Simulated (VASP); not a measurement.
# Au (P6/mmm) in VASP: single point with PBEsol

Aim: the single point of Au with PBEsol.

All numbers are computed with VASP 6.6.1; they aren't measurements. Logs are shortened: lines on timing, memory, paths and dates and some standing lists are left out, and cuts for length are marked.

## (1) The cell of the first run

The structure is hexagonal, space group P6/mmm (No. 191). Conventional cell: a = 2.328 Å, b = 2.328 Å, c = 2.246 Å, α = 90.00°, β = 90.00°, γ = 120.00°. Au (site symmetry 6/mmm) has 8 Au at 2.25 to 2.33 Å within 3.0 Å.

This isn't the form of Au at room conditions, which is fcc.

## (2) Single point, PBEsol

Input file INCAR:

```
  ALGO = Normal
  EDIFF = 1E-6
  ENCUT = 500
  GGA = PS
  GGA_COMPAT = F
  ISIF = 2
  ISMEAR = -1
  LASPH = T
  LCHARG = F
  LREAL = F
  LWAVE = F
  NBANDS = 12
  NELM = 120
  PREC = Accurate
  SIGMA = 0.08
```

Input file KPOINTS:

```
k-points
0
Gamma
  19 19 17
```

Input file POSCAR:

```
Au
1.0
    2.3278147013      0.0000000000      0.0000000000
   -1.1639073506      2.0159466666      0.0000000000
    0.0000000000      0.0000000000      2.2457380189
Au
1
Direct
    0.0000000000      0.0000000000      0.0000000000
```

Potentials or basis: VASP PAW PBE potentials, release 64 (Au).

Started as:

```
> cat potpaw_PBE.64/Au/POTCAR > POTCAR
> mpirun -np 1 vasp_std > vasp.out
```

OUTCAR:

```text
EDIFF = 1E-6
   ENCUT = 500
   GGA = PS
   ISIF = 2
   ISMEAR = -1
   LASPH = T
   LREAL = F
   NELM = 120
   PREC = Accurate

 ion  position               nearest neighbor table
   1  0.000  0.000  0.000-

  LATTYP: Found a hexagonal cell.
 ALAT       =     2.3278147013
 C/A-ratio  =     0.9647408867

  Lattice vectors:

 A1 = (   2.3278147013,   0.0000000000,   0.0000000000)
 A2 = (  -1.1639073506,   2.0159466666,   0.0000000000)
 A3 = (   0.0000000000,   0.0000000000,   2.2457380189)

Analysis of symmetry for initial positions (statically):
=====================================================================
 Subroutine PRICEL returns:
 Original cell was already a primitive cell.

 Routine SETGRP: Setting up the symmetry group for a
 hexagonal supercell.

 Subroutine GETGRP returns: Found 24 space group operations
 (whereof 24 operations were pure point group operations)
 out of a pool of 24 trial point group operations.

The static configuration has the point symmetry D_6h.

Analysis of symmetry for dynamics (positions and initial velocities):
=====================================================================
 Subroutine PRICEL returns:
 Original cell was already a primitive cell.

 Routine SETGRP: Setting up the symmetry group for a
 hexagonal supercell.

 Subroutine GETGRP returns: Found 24 space group operations
 (whereof 24 operations were pure point group operations)
 out of a pool of 24 trial point group operations.

The dynamic configuration has the point symmetry D_6h.

 Subroutine INISYM returns: Found 24 space group operations
 (whereof 24 operations are pure point group operations),
 and found     1 'primitive' translations

----------------------------------------------------------------------------------------

                                     Primitive cell

  volume of cell :      10.5387

  direct lattice vectors                    reciprocal lattice vectors
     2.327814701  0.000000000  0.000000000     0.429587458  0.248022434  0.000000000
    -1.163907351  2.015946667  0.000000000     0.000000000  0.496044869  0.000000000
     0.000000000  0.000000000  2.245738019     0.000000000  0.000000000  0.445287915

  length of vectors
     2.327814701  2.327814701  2.245738019     0.496044869  0.496044869  0.445287915

  position of ions in fractional coordinates (direct lattice)
     0.000000000  0.000000000  0.000000000

  ion indices of the primitive-cell ions
   primitive index   ion index
                 1           1

----------------------------------------------------------------------------------------

 KPOINTS: k-points

Automatic generation of k-mesh.
 Grid dimensions read from file:
 generate k-points for:   19   19   17

 Generating k-lattice:

  Cartesian coordinates                     Fractional coordinates (reciprocal lattice)
     0.022609866  0.013053812  0.000000000     0.052631579  0.000000000  0.000000000
     0.000000000  0.026107625  0.000000000     0.000000000  0.052631579  0.000000000
     0.000000000  0.000000000  0.026193407     0.000000000  0.000000000  0.058823529

  Length of vectors
     0.026107625  0.026107625  0.026193407

  Shift w.r.t. Gamma in fractional coordinates (k-lattice)
     0.000000000  0.000000000  0.000000000

 Subroutine IBZKPT returns following result:
 ===========================================

 Found    360 irreducible k-points:

 Following reciprocal coordinates:
            Coordinates               Weight
  0.000000  0.000000  0.000000      1.000000
  0.052632  0.000000  0.000000      6.000000
  0.105263  0.000000  0.000000      6.000000
  0.157895  0.000000  0.000000      6.000000
  0.210526  0.000000  0.000000      6.000000
  0.263158  0.000000  0.000000      6.000000
[... 16 lines left out ...]
  0.263158  0.105263  0.000000     12.000000
  0.315789  0.105263  0.000000     12.000000
 [... further k-points ...]
   k-points           NKPTS =    360   k-points in BZ     NKDIM =    360   number of bands    NBANDS=     12
   number of dos      NEDOS =    301   number of ions     NIONS =      1
   total plane-waves  NPLWV =   5184
   dimension x,y,z NGX =    18 NGY =   18 NGZ =   16
   dimension x,y,z NGXF=    36 NGYF=   36 NGZF=   32
   ions per type =               1
   NGX,Y,Z   is equivalent  to a cutoff of  12.86, 12.86, 11.84 a.u.
   NGXF,Y,Z  is equivalent  to a cutoff of  25.71, 25.71, 23.69 a.u.
 SYSTEM =  unknown system
   PREC   = accura    normal or accurate (medium, high low for compatibility)
   ISTART =      0    job   : 0-new  1-cont  2-samecut
   ICHARG =      2    charge: 1-file 2-atom 10-const
   ISPIN  =      1    spin polarized calculation?
   LNONCOLLINEAR =      F non collinear calculations
   LSORBIT =      F    spin-orbit coupling
   LASPH  =      T    aspherical Exc in radial PAW
   ENCUT  =  500.0 eV  36.75 Ry    6.06 a.u.   4.24  4.24  4.09*2*pi/ulx,y,z
   NELM   =    120;   NELMIN=  2; NELMDL= -5     # of ELM steps
   EDIFF  = 0.1E-05   stopping-criterion for ELM
   LREAL  =      F    real-space projection
   EDIFFG = 0.1E-04   stopping-criterion for IOM
   NSW    =      0    number of steps for IOM
   IBRION =     -1    ionic relax: 0-MD 1-quasi-New 2-CG
   NFREE  =      0    steps in history (QN), initial steepest desc. (CG)
   ISIF   =      2    stress and relaxation
   ISYM   =      2    0-nonsym 1-usesym 2-fastsym
   POTIM  = 0.5000    time-step for ionic-motion
   TEBEG  =    0.0;   TEEND  =   0.0 temperature during run
   PSTRESS=    0.0 pullay stress
   NELECT =      11.0000    total number of electrons
   NUPDOWN=      -1.0000    fix difference up-down
   EMIN   =  10.00;   EMAX   =-10.00  energy-range for DOS
   EFERMI =   0.00;   METHOD = LEGACY
   ISMEAR =    -1;   SIGMA  =   0.08  broadening in eV -4-tet -1-fermi 0-gaus
   EFERMI_NEDOS =   21; number of points for ismear=-14 and -15
   IALGO  =     38    algorithm
   IMIX   =      4    mixing-type and parameters
     AMIX     =   0.40;   BMIX     =  1.00
     AMIX_MAG =   1.60;   BMIX_MAG =  1.00
  volume/ion in A,a.u.               =      10.54        71.12
  Fermi-wavevector in a.u.,A,eV,Ry     =   1.660645  3.138165 37.521369  2.757743
  Thomas-Fermi vector in A             =   2.747846
   LORBIT       =      0    0 simple, 1 ext, 2 COOP (PROOUT), +10 PAW based schemes
   GGA     = PS    functional components
   LHFCALC =     F    Hartree Fock is set to
   AEXX    =    0.0000 exact exchange contribution
   IVDW    =     0    specifies the selected vdW correction
   LEPSILON=     F    determine dielectric tensor
   LRPA    =     F    only Hartree local field effects (RPA)
 non-spin polarized calculation
  energy-cutoff  :      500.00
  volume of cell :       10.54
 maximum number of plane-waves:       284
 NGX is ok and might be reduce to    18

 number of electron      11.0000000 magnetization

 Free energy of the ion-electron system (eV)
  ---------------------------------------------------
  ext. energy  EPLUGINS =         0.00000000
  ---------------------------------------------------
  free energy    TOTEN  =         1.38560317 eV

  energy without entropy =        1.39229103  energy(sigma->0) =        1.38894710

 E-fermi :  20.1209     XC(G=0): -15.8111

 val. band max:       20.1182069366   @ k =   0.4737   0.0526   0.1176
 cond. band min:      20.1231744217   @ k =   0.2105   0.0000   0.4706
 fundamental gap:      0.0049674851
 Fermi energy:        20.1208655230

 k-point     1 :       0.0000    0.0000    0.0000
  band No.  band energies     occupation
      1       3.7275      2.00000
      2       6.7120      2.00000
      3      11.2131      2.00000
      4      11.2131      2.00000
      5      18.1366      2.00000
      6      18.1366      2.00000
      7      32.6678      0.00000
      8      35.0771      0.00000
      9      43.4745      0.00000
     10      43.4745      0.00000
     11      46.3987      0.00000
     12      52.9307      0.00000

 k-point     2 :       0.0526    0.0000    0.0000
  band No.  band energies     occupation
      1       3.8956      2.00000
      2       6.7773      2.00000
      3      11.0788      2.00000
      4      11.3588      2.00000
      5      17.9543      2.00000
      6      18.1065      2.00000
      7      33.0220      0.00000
      8      35.4078      0.00000
      9      42.1959      0.00000
     10      43.1436      0.00000
     11      47.2894      0.00000
     12      53.0237      0.00000

 k-point     3 :       0.1053    0.0000    0.0000
  band No.  band energies     occupation
      1       4.3734      2.00000
      2       6.9706      2.00000
      3      10.7344      2.00000
      4      11.7909      2.00000
      5      17.4571      2.00000
      6      18.0200      2.00000
      7      34.0048      0.00000
      8      36.3388      0.00000
      9      40.0539      0.00000
     10      42.2841      0.00000
     11      48.0323      0.00000
     12      53.5861      0.00000

 k-point     4 :       0.1579    0.0000    0.0000
  band No.  band energies     occupation
      1       5.0708      2.00000
      2       7.2681      2.00000
      3      10.3546      2.00000
      4      12.4928      2.00000
      5      16.7599      2.00000
      6      17.8886      2.00000
      7      35.2449      0.00000
      8      37.7148      0.00000
      9      38.0765      0.00000
     10      41.1244      0.00000
     11      47.8271      0.00000
     12      52.7285      0.00000

 k-point     5 :       0.2105    0.0000    0.0000
  band No.  band energies     occupation
      1       5.8153      2.00000
      2       7.5521      2.00000
      3      10.2765      2.00000
      4      13.4344      2.00000
      5      15.9844      2.00000
      6      17.7282      2.00000
      7      34.8263      0.00000
      8      38.0646      0.00000
      9      39.3223      0.00000
     10      39.8118      0.00000
     11      47.1819      0.00000
     12      51.7293      0.00000
[... 228 lines left out ...]
      1       6.2211      2.00000
      2       7.8888      2.00000
      3       9.6393      2.00000
      4      14.1596      2.00000
      5      15.7907      2.00000
      6      17.5496      2.00000
      7      34.8978      0.00000
      8      36.3821      0.00000
      9      40.0921      0.00000
     10      40.9969      0.00000
     11      45.8457      0.00000
     12      51.1738      0.00000

 k-point    22 :       0.2105    0.1053    0.0000
  band No.  band energies     occupation
      1       6.8470      2.00000
      2       8.0072      2.00000
      3       9.9953      2.00000
      4      15.1419      2.00000
      5      15.4800      2.00000
      6      17.3230      2.00000
      7      32.9212      0.00000
      8      35.8495      0.00000
      9      41.6454      0.00000
     10      41.7326      0.00000
     11      44.7278      0.00000
     12      50.6800      0.00000

 k-point    23 :       0.2632    0.1053    0.0000
  band No.  band energies     occupation
      1       7.1262      2.00000
      2       7.9385      2.00000
      3      11.1248      2.00000
      4      14.5618      2.00000
      5      16.9338      2.00000
      6      17.1070      2.00000
      7      30.9896      0.00000
      8      34.8645      0.00000
      9      40.6484      0.00000
     10      43.0785      0.00000
     11      45.7707      0.00000
     12      50.9251      0.00000

 k-point    24 :       0.3158    0.1053    0.0000
  band No.  band energies     occupation
      1       6.9555      2.00000
      2       8.1551      2.00000
      3      12.5333      2.00000
      4      14.0936      2.00000
      5      16.9243      2.00000
      6      18.3905      2.00000
      7      29.1859      0.00000
      8      33.7457      0.00000
      9      39.2197      0.00000
     10      43.8380      0.00000
     11      47.2668      0.00000
     12      49.5300      0.00000

 [... further k-points ...]

------------------------ aborting loop because EDIFF is reached ----------------------------------------

  FORCE on cell =-STRESS in cart. coord.  units (eV):
  Direction    XX          YY          ZZ          XY          YZ          ZX
  --------------------------------------------------------------------------------------
  -------------------------------------------------------------------------------------
  Total       25.1990535     25.1990535     25.0375750      0.0000000      0.0000000      0.0000000
  in kB     3830.9657921   3830.9657920   3806.4165160      0.0000001      0.0000000      0.0000000
  external PRESSURE =    3822.7827000 kB  Pullay stress =       0.0000000 kB

 VOLUME and BASIS-vectors are now :
 -----------------------------------------------------------------------------
  energy-cutoff  :      500.00
  volume of cell :       10.54
      direct lattice vectors                 reciprocal lattice vectors
     2.327814701  0.000000000  0.000000000     0.429587458  0.248022434  0.000000000
    -1.163907351  2.015946667  0.000000000     0.000000000  0.496044869  0.000000000
     0.000000000  0.000000000  2.245738019     0.000000000  0.000000000  0.445287915

 POSITION                                       TOTAL-FORCE (eV/Angst)
 -----------------------------------------------------------------------------------
      0.00000      0.00000      0.00000        -0.000000      0.000000      0.000000
 -----------------------------------------------------------------------------------
    total drift:                                0.000000      0.000000      0.000000

  FREE ENERGIE OF THE ION-ELECTRON SYSTEM (eV)
  ---------------------------------------------------
  free  energy   TOTEN  =         1.3856031696 eV

  energy  without entropy=        1.3922910262  energy(sigma->0) =        1.38894710
```

Run time: 27 s. Hardware: 1 thread of Intel Xeon 8481C, shared host; peak memory 0.16 GiB.

What came out:

```
Free energy            : 1.3856 eV
Pressure               : 382.3 GPa
Band gap on the k mesh : zero (an odd number of electrons rules out a gap without spin polarisation)
```

Caveat: the cell stands under pressure; the PAW data sets were made with another functional, which shifts forces and pressure a little; spin-orbit coupling is left out, which moves the levels of the heavy elements.
